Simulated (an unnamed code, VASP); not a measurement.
# K3Te2 in VASP and in the unnamed code

Contents of INCAR:

```
SYSTEM = K3Te2
  ALGO = Normal
  EDIFF = 1E-6
  EDIFFG = -0.04
  ENCUT = 600
  GGA = PE
  IBRION = 2
  ISIF = 3
  ISMEAR = 0
  LASPH = .True.
  LCHARG = .False.
  LREAL = .False.
  LWAVE = .False.
  NELM = 80
  NSW = 90
  PREC = Accurate
  SIGMA = 0.1
```

KPOINTS

```
k-points
0
Gamma
  3 3 4
  0 0 0
```

File POSCAR:

```
K3Te2
1.0
    5.8687249308      0.0000000000      0.0000000000
   -2.9343624654      5.0824648779      0.0000000000
    0.0000000000      0.0000000000      6.1275126245
K Te
3 2
Direct
    0.5000000000      0.0000000000      0.5699627704
    0.0000000000      0.5000000000      0.5699627704
    0.5000000000      0.5000000000      0.5699627704
    0.6666666667      0.3333333333      0.0000000000
    0.3333333333      0.6666666667      0.0000000000
```

Input for the unnamed code:

```yaml
crystal:
  lattice:
    - [5.8687249308, 0.0, 0.0]
    - [-2.9343624654, 5.0824648779, 0.0]
    - [0.0, 0.0, 6.1275126245]
  atoms:
    - { symbol: K, position: [0.5, 0.0, 0.5699627704] }
    - { symbol: K, position: [0.0, 0.5, 0.5699627704] }
    - { symbol: K, position: [0.5, 0.5, 0.5699627704] }
    - { symbol: Te, position: [0.6666666667, 0.3333333333, 0.0] }
    - { symbol: Te, position: [0.3333333333, 0.6666666667, 0.0] }
basis:
  ecutwfc: 420
kpoints:
  mp_grid: { grid: [3, 3, 4] }
hamiltonian:
  xc: pbe
scf:
  occupations: { method: gaussian, width: 0.1 }
  lower_state_search: "off"
output:
  forces: true
  stress: true
  eigenvalues: true
relax:
  adjacent_minimum: "off"
  f_tol: 0.04
  max_steps: 70
  cell: { stress_tol: 0.4 }
```

Alike in both runs: task relaxation of cell and atoms; functional PBE; k mesh 3 × 3 × 4; occupations gaussian, width 0.1 eV; no spin polarisation.

|  | VASP | unnamed code |
| --- | --- | --- |
| version | VASP 6.6.1 | unnamed code |
| potentials or method | VASP PAW PBE potentials, release 64 (K_sv, Te), cutoff 600 eV | scalar-relativistic, plane waves, PAW |
| valence electrons in the cell | 39 | 59 |

```tsv
	VASP	unnamed code	unnamed code less VASP
gap on the k mesh at the Fermi level, each at its own relaxed structure (eV)	none	none	-
relaxed volume (Å³/atom)	66.09	66.67	+0.573
relaxed cell length with the largest relative difference (Å)	9.894	9.938	+0.0444
```

A gap of «none» marks a metal or a gap that the smearing closes. VASP's potentials hold 39 valence electrons a cell and the unnamed code's 59, so a difference there can come from the potentials and not from the codes.

The k mesh is coarse, so the values compare programs but aren't converged. Neither program's run includes spin-orbit coupling. Noted on VASP's run: the volume moved by over 15 %.

How long it took:

|  | VASP | unnamed code |
| --- | --- | --- |
| wall time | not given | 164 s |
| run on | 1 core | 1 thread |
| processor | Intel Xeon 6975P-C (Granite Rapids) | Arm Neoverse V2 |
| launch command | `mpirun -np 1 vasp_std > vasp.out` | `dft run input.yaml --threads 1 --pin off --max-ram 2560MiB --backend cpu --events-out ev --progress --plain --runs-dir out` |

Each run was timed once on a host shared with other jobs, which can slow it. The unnamed code's time covers its whole relaxation, of 25 steps. The unnamed code was a development build. These times show the scale of the cost.
